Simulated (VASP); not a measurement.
# AlNi (Pm-3m) in VASP: a series of runs

AlNi is run at these levels: PBEsol; tasks: single point.

Program: VASP 6.6.1. These are calculated values, not measurements. Logs are shortened: lines on timing, memory, paths and dates and some standing lists are left out, and cuts for length are marked.

### Step 1. The cell of the first run

The structure is cubic, space group Pm-3m (No. 221). Conventional cell: a = 2.807 Å, b = 2.807 Å, c = 2.807 Å, α = 90.00°, β = 90.00°, γ = 90.00°. Within 3.2 Å of Al (site symmetry m-3m) lie 8 Ni at 2.43 Å and 6 Al at 2.81 Å. Within 3.2 Å of Ni (site symmetry m-3m) lie 8 Al at 2.43 Å and 6 Ni at 2.81 Å.

### Step 2. Single point, PBEsol, collinear spin, ferromagnetic start

The input, INCAR:

```
SYSTEM = AlNi
ALGO = Normal
EDIFF = 1E-6
ENCUT = 600
GGA = PS
GGA_COMPAT = .False.
ISIF = 2
ISMEAR = -1
ISPIN = 2
LASPH = .True.
LCHARG = .True.
LELF = .True.
LMAXMIX = 4
LORBIT = 11
LREAL = .False.
LVHAR = .True.
LWAVE = .False.
MAGMOM = 0 1.5
NBANDS = 18
NELM = 200
PREC = Accurate
SIGMA = 0.15
```

The input, KPOINTS:

```
k-points
0
Gamma
  10 10 10
  0 0 0
```

The input, POSCAR:

```
AlNi
1.0
    2.8070953785      0.0000000000      0.0000000000
    0.0000000000      2.8070953785      0.0000000000
    0.0000000000      0.0000000000      2.8070953785
Al Ni
1 1
Direct
    0.0000000000      0.0000000000      0.0000000000
    0.5000000000      0.5000000000      0.5000000000
```

Potentials or basis: VASP PAW PBE potentials, release 64 (Al, Ni).

Launch:

```
$ cat potpaw_PBE.64/Al/POTCAR potpaw_PBE.64/Ni/POTCAR > POTCAR
$ mpirun -np 1 vasp_std > vasp.out
```

OUTCAR:

```text
SYSTEM = AlNi
   EDIFF = 1E-6
   ENCUT = 600
   GGA = PS
   ISIF = 2
   ISMEAR = -1
   ISPIN = 2
   LASPH = .True.
   LORBIT = 11
   LREAL = .False.
   NELM = 200
   PREC = Accurate

 ion  position               nearest neighbor table
   1  0.000  0.000  0.000-   2 2.43   2 2.43   2 2.43   2 2.43   2 2.43   2 2.43   2 2.43   2 2.43

   2  0.500  0.500  0.500-   1 2.43   1 2.43   1 2.43   1 2.43   1 2.43   1 2.43   1 2.43   1 2.43

  LATTYP: Found a simple cubic cell.
 ALAT       =     2.8070953785

  Lattice vectors:

 A1 = (   2.8070953785,   0.0000000000,   0.0000000000)
 A2 = (   0.0000000000,   2.8070953785,   0.0000000000)
 A3 = (   0.0000000000,   0.0000000000,   2.8070953785)

Analysis of symmetry for initial positions (statically):
=====================================================================
 Subroutine PRICEL returns:
 Original cell was already a primitive cell.

 Routine SETGRP: Setting up the symmetry group for a
 simple cubic supercell.

 Subroutine GETGRP returns: Found 48 space group operations
 (whereof 48 operations were pure point group operations)
 out of a pool of 48 trial point group operations.

The static configuration has the point symmetry O_h .

Analysis of symmetry for dynamics (positions and initial velocities):
=====================================================================
 Subroutine PRICEL returns:
 Original cell was already a primitive cell.

 Routine SETGRP: Setting up the symmetry group for a
 simple cubic supercell.

 Subroutine GETGRP returns: Found 48 space group operations
 (whereof 48 operations were pure point group operations)
 out of a pool of 48 trial point group operations.

The dynamic configuration has the point symmetry O_h .

Analysis of structural, dynamic, and magnetic symmetry:
=====================================================================
 Subroutine PRICEL returns:
 Original cell was already a primitive cell.

 Routine SETGRP: Setting up the symmetry group for a
 simple cubic supercell.

 Subroutine GETGRP returns: Found 48 space group operations
 (whereof 48 operations were pure point group operations)
 out of a pool of 48 trial point group operations.

The overall configuration has the point symmetry O_h .

 Subroutine INISYM returns: Found 48 space group operations
 (whereof 48 operations are pure point group operations),
 and found     1 'primitive' translations

----------------------------------------------------------------------------------------

                                     Primitive cell

  volume of cell :      22.1193

  direct lattice vectors                    reciprocal lattice vectors
     2.807095379  0.000000000  0.000000000     0.356240122  0.000000000  0.000000000
     0.000000000  2.807095379  0.000000000     0.000000000  0.356240122  0.000000000
     0.000000000  0.000000000  2.807095379     0.000000000  0.000000000  0.356240122

  length of vectors
     2.807095379  2.807095379  2.807095379     0.356240122  0.356240122  0.356240122

  position of ions in fractional coordinates (direct lattice)
     0.000000000  0.000000000  0.000000000
     0.500000000  0.500000000  0.500000000

  ion indices of the primitive-cell ions
   primitive index   ion index
                 1           1
                 2           2

----------------------------------------------------------------------------------------

 KPOINTS: k-points

Automatic generation of k-mesh.
 Grid dimensions read from file:
 generate k-points for:   10   10   10

 Generating k-lattice:

  Cartesian coordinates                     Fractional coordinates (reciprocal lattice)
     0.035624012  0.000000000  0.000000000     0.100000000  0.000000000  0.000000000
     0.000000000  0.035624012  0.000000000     0.000000000  0.100000000  0.000000000
     0.000000000  0.000000000  0.035624012     0.000000000  0.000000000  0.100000000

  Length of vectors
     0.035624012  0.035624012  0.035624012

  Shift w.r.t. Gamma in fractional coordinates (k-lattice)
     0.000000000  0.000000000  0.000000000

 Subroutine IBZKPT returns following result:
 ===========================================

 Found     56 irreducible k-points:

 Following reciprocal coordinates:
            Coordinates               Weight
  0.000000  0.000000  0.000000      1.000000
  0.100000  0.000000  0.000000      6.000000
  0.200000  0.000000  0.000000      6.000000
  0.300000  0.000000  0.000000      6.000000
  0.400000  0.000000  0.000000      6.000000
  0.500000  0.000000  0.000000      3.000000
[... 16 lines left out ...]
  0.200000  0.100000  0.100000     24.000000
  0.300000  0.100000  0.100000     24.000000
 [... further k-points ...]
   k-points           NKPTS =     56   k-points in BZ     NKDIM =     56   number of bands    NBANDS=     18
   number of dos      NEDOS =    301   number of ions     NIONS =      2
   total plane-waves  NPLWV =  13824
   dimension x,y,z NGX =    24 NGY =   24 NGZ =   24
   dimension x,y,z NGXF=    48 NGYF=   48 NGZF=   48
   ions per type =               1   1
   NGX,Y,Z   is equivalent  to a cutoff of  14.21, 14.21, 14.21 a.u.
   NGXF,Y,Z  is equivalent  to a cutoff of  28.43, 28.43, 28.43 a.u.
 SYSTEM =  AlNi
   PREC   = accura    normal or accurate (medium, high low for compatibility)
   ISTART =      0    job   : 0-new  1-cont  2-samecut
   ICHARG =      2    charge: 1-file 2-atom 10-const
   ISPIN  =      2    spin polarized calculation?
   LNONCOLLINEAR =      F non collinear calculations
   LSORBIT =      F    spin-orbit coupling
   LASPH  =      T    aspherical Exc in radial PAW
   ENCUT  =  600.0 eV  44.10 Ry    6.64 a.u.   5.61  5.61  5.61*2*pi/ulx,y,z
   NELM   =    200;   NELMIN=  2; NELMDL= -5     # of ELM steps
   EDIFF  = 0.1E-05   stopping-criterion for ELM
   LREAL  =      F    real-space projection
[... 7 lines left out ...]
   TEBEG  =    0.0;   TEEND  =   0.0 temperature during run
   PSTRESS=    0.0 pullay stress
   NELECT =      13.0000    total number of electrons
   NUPDOWN=      -1.0000    fix difference up-down
   EMIN   =  10.00;   EMAX   =-10.00  energy-range for DOS
   EFERMI =   0.00;   METHOD = LEGACY
   ISMEAR =    -1;   SIGMA  =   0.15  broadening in eV -4-tet -1-fermi 0-gaus
   EFERMI_NEDOS =   21; number of points for ismear=-14 and -15
   IALGO  =     38    algorithm
   IMIX   =      4    mixing-type and parameters
     AMIX     =   0.40;   BMIX     =  1.00
     AMIX_MAG =   1.60;   BMIX_MAG =  1.00
  volume/ion in A,a.u.               =      11.06        74.63
  Fermi-wavevector in a.u.,A,eV,Ry     =   1.371299  2.591379 25.585219  1.880461
  Thomas-Fermi vector in A             =   2.497008
   LORBIT       =     11    0 simple, 1 ext, 2 COOP (PROOUT), +10 PAW based schemes
   GGA     = PS    functional components
   LHFCALC =     F    Hartree Fock is set to
   AEXX    =    0.0000 exact exchange contribution
   IVDW    =     0    specifies the selected vdW correction
   LEPSILON=     F    determine dielectric tensor
   LRPA    =     F    only Hartree local field effects (RPA)
 spin polarized calculation
  energy-cutoff  :      600.00
  volume of cell :       22.12
 maximum number of plane-waves:       756
 NGX is ok and might be reduce to    24

 number of electron      12.9999986 magnetization      -0.0009182

 number of electron      12.9999986 magnetization       0.0002195

 Free energy of the ion-electron system (eV)
  ---------------------------------------------------
  ext. energy  EPLUGINS =         0.00000000
  ---------------------------------------------------
  free energy    TOTEN  =       -11.57091219 eV

  energy without entropy =      -11.51640937  energy(sigma->0) =      -11.54366078

 E-fermi :  10.9860     XC(G=0): -12.5505

 val. band max:       10.9283985881   @ k =   0.4000   0.4000   0.2000
 cond. band min:      11.0565107201   @ k =   0.4000   0.3000   0.2000
 fundamental gap:      0.1281121320
 Fermi energy:        10.9860466421

 spin component 1

 k-point     1 :       0.0000    0.0000    0.0000
  band No.  band energies     occupation
      1      -0.7530      1.00000
      2       7.3218      1.00000
      3       7.3218      1.00000
      4       9.2427      0.99999
      5       9.2427      0.99999
      6       9.2427      0.99999
[... 10 lines left out ...]
     17      35.1207      0.00000
     18      35.1207      0.00000

 k-point     2 :       0.1000    0.0000    0.0000
  band No.  band energies     occupation
      1      -0.5585      1.00000
      2       7.3083      1.00000
      3       7.3699      1.00000
      4       9.1562      0.99999
      5       9.1562      0.99999
      6       9.2523      0.99999
[... 10 lines left out ...]
     17      35.1625      0.00000
     18      36.1443      0.00000

 k-point     3 :       0.2000    0.0000    0.0000
  band No.  band energies     occupation
      1       0.0188      1.00000
      2       7.1691      1.00000
      3       7.4987      1.00000
      4       8.9441      1.00000
      5       8.9441      1.00000
      6       9.2773      0.99999
[... 10 lines left out ...]
     17      32.8523      0.00000
     18      37.0614      0.00000

 k-point     4 :       0.3000    0.0000    0.0000
  band No.  band energies     occupation
      1       0.9586      1.00000
      2       6.5824      1.00000
      3       7.6644      1.00000
      4       8.7056      1.00000
      5       8.7056      1.00000
      6       9.3084      0.99999
[... 375 lines left out ...]
      4       9.0356      1.00000
      5       9.0899      1.00000
      6       9.0899      1.00000
[... 10 lines left out ...]
     17      35.3092      0.00000
     18      35.6909      0.00000

 k-point    23 :       0.2000    0.1000    0.1000
  band No.  band energies     occupation
      1       0.3967      1.00000
      2       7.2917      1.00000
      3       7.5151      1.00000
      4       8.8331      1.00000
      5       8.8553      1.00000
      6       9.1091      1.00000
[... 10 lines left out ...]
     17      34.4743      0.00000
     18      37.4080      0.00000

 k-point    24 :       0.3000    0.1000    0.1000
  band No.  band energies     occupation
      1       1.3225      1.00000
      2       6.7556      1.00000
      3       7.6894      1.00000
      4       8.5846      1.00000
      5       8.6756      1.00000
      6       9.1455      1.00000
[... 10 lines left out ...]
     17      33.1132      0.00000
     18      37.5902      0.00000

 [... further k-points ...]

 spin component 2

 k-point     1 :       0.0000    0.0000    0.0000
  band No.  band energies     occupation
      1      -0.7530      1.00000
      2       7.3218      1.00000
      3       7.3218      1.00000
      4       9.2427      0.99999
      5       9.2427      0.99999
      6       9.2427      0.99999
[... 10 lines left out ...]
     17      35.1206      0.00000
     18      35.1206      0.00000

 k-point     2 :       0.1000    0.0000    0.0000
  band No.  band energies     occupation
      1      -0.5585      1.00000
      2       7.3083      1.00000
      3       7.3698      1.00000
      4       9.1562      0.99999
      5       9.1562      0.99999
      6       9.2522      0.99999
[... 10 lines left out ...]
     17      35.1624      0.00000
     18      36.1443      0.00000

 k-point     3 :       0.2000    0.0000    0.0000
  band No.  band energies     occupation
      1       0.0187      1.00000
      2       7.1691      1.00000
      3       7.4986      1.00000
      4       8.9441      1.00000
      5       8.9441      1.00000
      6       9.2772      0.99999
[... 10 lines left out ...]
     17      32.8523      0.00000
     18      37.0613      0.00000

 k-point     4 :       0.3000    0.0000    0.0000
  band No.  band energies     occupation
      1       0.9586      1.00000
      2       6.5824      1.00000
      3       7.6644      1.00000
      4       8.7056      1.00000
      5       8.7056      1.00000
      6       9.3083      0.99999
[... 375 lines left out ...]
      4       9.0356      1.00000
      5       9.0898      1.00000
      6       9.0898      1.00000
[... 10 lines left out ...]
     17      35.3092      0.00000
     18      35.6908      0.00000

 k-point    23 :       0.2000    0.1000    0.1000
  band No.  band energies     occupation
      1       0.3967      1.00000
      2       7.2916      1.00000
      3       7.5151      1.00000
      4       8.8330      1.00000
      5       8.8553      1.00000
      6       9.1091      1.00000
[... 10 lines left out ...]
     17      34.4742      0.00000
     18      37.4082      0.00000

 k-point    24 :       0.3000    0.1000    0.1000
  band No.  band energies     occupation
      1       1.3225      1.00000
      2       6.7555      1.00000
      3       7.6894      1.00000
      4       8.5845      1.00000
      5       8.6756      1.00000
      6       9.1454      1.00000
[... 10 lines left out ...]
     17      33.1131      0.00000
     18      37.5901      0.00000

 [... further k-points ...]

------------------------ aborting loop because EDIFF is reached ----------------------------------------

  FORCE on cell =-STRESS in cart. coord.  units (eV):
  Direction    XX          YY          ZZ          XY          YZ          ZX
  --------------------------------------------------------------------------------------
  -------------------------------------------------------------------------------------
  Total        1.5965496      1.5965496      1.5965496      0.0000000     -0.0000000      0.0000000
  in kB      115.6435733    115.6435733    115.6435733      0.0000000     -0.0000000      0.0000000
  external PRESSURE =     115.6435733 kB  Pullay stress =       0.0000000 kB

 VOLUME and BASIS-vectors are now :
 -----------------------------------------------------------------------------
  energy-cutoff  :      600.00
  volume of cell :       22.12
      direct lattice vectors                 reciprocal lattice vectors
     2.807095379  0.000000000  0.000000000     0.356240122  0.000000000  0.000000000
     0.000000000  2.807095379  0.000000000     0.000000000  0.356240122  0.000000000
     0.000000000  0.000000000  2.807095379     0.000000000  0.000000000  0.356240122

 POSITION                                       TOTAL-FORCE (eV/Angst)
 -----------------------------------------------------------------------------------
      0.00000      0.00000      0.00000         0.000000      0.000000      0.000000
      1.40355      1.40355      1.40355         0.000000      0.000000      0.000000
 -----------------------------------------------------------------------------------
    total drift:                                0.000000      0.000000     -0.000000

  FREE ENERGIE OF THE ION-ELECTRON SYSTEM (eV)
  ---------------------------------------------------
  free  energy   TOTEN  =       -11.5709121914 eV

  energy  without entropy=      -11.5164093664  energy(sigma->0) =      -11.54366078

 total charge

# of ion       s       p       d       tot
------------------------------------------
    1        0.391   0.449   0.000   0.840
    2        0.512   0.594   8.517   9.623
--------------------------------------------------
tot          0.904   1.043   8.517  10.463

 magnetization (x)

# of ion       s       p       d       tot
------------------------------------------
    1        0.000   0.000   0.000   0.000
    2       -0.000  -0.000   0.000  -0.000
--------------------------------------------------
tot          0.000   0.000   0.000   0.000
```

It took 26 s on 1 thread of Intel Xeon (Emerald Rapids), shared host; peak memory 0.17 GiB.

What came out:

* Free energy: -11.5709 eV
* Pressure: 11.6 GPa
* Net moment: 0.00 μB per cell
* Valence electrons inside the program's atomic spheres: Al 0.84; Ni 9.62

Caveat: the cell stands under pressure; the moments typed at the start vanished in this run; the PAW data sets were made with another functional, which shifts forces and pressure a little.

(Part 1 of 2 ends here.)
